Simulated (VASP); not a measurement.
Write the native input for VASP 6.6.1 that does the following.

```
Task                   : single point
Functional             : PBE
Potentials or basis    : VASP PAW PBE potentials, release 64 (Be)
Cutoff                 : 520 eV
k mesh                 : 10 × 10 × 8
Occupations            : gaussian, width 0.1 eV
Spin                   : no spin polarisation
Dipole correction      : no
Further INCAR settings : ALGO = Normal; EDIFF = 1e-06; NBANDS = 7
```

The structure of Be lies in POSCAR:

```
Be
1.0
    1.7226643400      0.0000000000      0.0000000000
    0.0000000000      1.7226643400      0.0000000000
    0.0000000000      0.0000000000      1.9323479900
Be
1
Direct
    0.0000000000      0.0000000000      0.0000000000
```

The cell was generated, and may not be a known phase.

These files were run (other wordings do the same):

INCAR

```
SYSTEM = Be
PREC     = Accurate       ! precision mode
ENCUT    = 520            ! plane-wave cutoff, eV
EDIFF    = 1E-6           ! SCF threshold, eV
ISMEAR   = 0              ! smearing method
SIGMA    = 0.1            ! smearing width, eV
LREAL    = .FALSE.        ! projectors in reciprocal space
LASPH    = .TRUE.         ! aspherical terms in the spheres
NELM     = 60             ! most SCF steps
ALGO     = Normal         ! electronic algorithm
ISIF     = 2              ! what is computed and relaxed
LWAVE    = .FALSE.        ! write WAVECAR
LCHARG   = .FALSE.        ! write CHGCAR
GGA      = PE             ! functional
NBANDS   = 7              ! bands
```

KPOINTS

```
regular mesh
0
G
  10 10 8
  0 0 0
```

Potentials or basis: VASP PAW PBE potentials, release 64 (Be).

The run is started by

```sh
$ cat potpaw_PBE.64/Be/POTCAR > POTCAR
$ mpirun -np 1 vasp_std > vasp.out
```

Results of the run:

```json
{"Pressure": "113.6 GPa", "Band gap on the k mesh": "zero (bands 1 and 2 overlap by 9.71 eV)"}
```

Caveat: the k points lie up to 0.41 Å⁻¹ apart, too coarse for converged energies and pressures of a metal.

It took 2.3 s on 1 thread of AMD EPYC 7R13 Processor (Zen 3), on a shared host, peak memory 0.07 GiB.
